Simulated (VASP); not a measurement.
C, 2 atoms in the cell. The structure is cubic, space group Fd-3m (No. 227). Conventional cell: a = 3.567 Å, b = 3.567 Å, c = 3.567 Å, α = 90.00°, β = 90.00°, γ = 90.00°. Within 2.1 Å of C (site symmetry -43m) lie 4 C at 1.54 Å. 

```yaml
Program: VASP 6.6.1
Task: relaxation of cell and atoms
Functional: PBE
Potentials_or_basis: VASP PAW PBE potentials, release 64 (C)
Cutoff: 600 eV
k_mesh: 12 × 12 × 12
Occupations: gaussian, width 0.02 eV
Spin: no spin polarisation
Dipole_correction: no
Further_INCAR_settings: ALGO = Normal; EDIFF = 1e-07; IBRION = 2; EDIFFG = -0.002; NSW = 100; ISIF = 3
```

Potentials or basis: VASP PAW PBE potentials, release 64 (C).

The run is started by

```bash
$ cat potpaw_PBE.64/C/POTCAR > POTCAR
$ mpirun -np 1 vasp_std > vasp.out
```

Hardware: 1 thread of Intel Xeon 8481C (shared host).

Estimate the wall time of this run.

Wall time 17 s on 1 thread of Intel Xeon 8481C (shared host), peak memory 0.12 GiB. Counts: scf iterations 22, k points 72, ion steps 3.
